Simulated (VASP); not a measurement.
Here is a VASP 6.6.1 calculation.

File INCAR:

```
SYSTEM = CdF2
  PREC = Accurate
  ENCUT = 600
  EDIFF = 1E-6
  ISMEAR = 0
  SIGMA = 0.02
  LREAL = .False.
  LASPH = .True.
  NELM = 120
  ALGO = Normal
  ISIF = 2
  LWAVE = .False.
  LCHARG = .False.
  GGA = PE
  NBANDS = 20
  GGA_COMPAT = .False.
```

The input KPOINTS:

```
Automatic mesh
0
Gamma
  8 8 8
  0 0 0
```

Contents of POSCAR:

```
CdF2
1.0
    0.0000000000      2.7406016842      2.7406016842
    2.7406016842      0.0000000000      2.7406016842
    2.7406016842      2.7406016842      0.0000000000
Cd F
1 2
Direct
    0.0000000000      0.0000000000      0.0000000000
    0.2500000000      0.2500000000      0.2500000000
    0.7500000000      0.7500000000      0.7500000000
```

Potentials or basis: VASP PAW PBE potentials, release 64 (Cd, F).

Launch:

```bash
$ cat potpaw_PBE.64/Cd/POTCAR potpaw_PBE.64/F/POTCAR > POTCAR
$ mpirun -np 1 vasp_std > vasp.out
```

Question: Estimate the pressure.

Answer: 0.4 GPa.

Question: What does it give for the band gap on the k mesh?

Answer: 2.89 eV (least direct gap 3.45 eV).

A k mesh can miss the band edges.

The PBE single point behind this (3 atoms in its input) took 26 s on one MPI rank of Intel Xeon 8481C. The host was shared, so the time is rough.
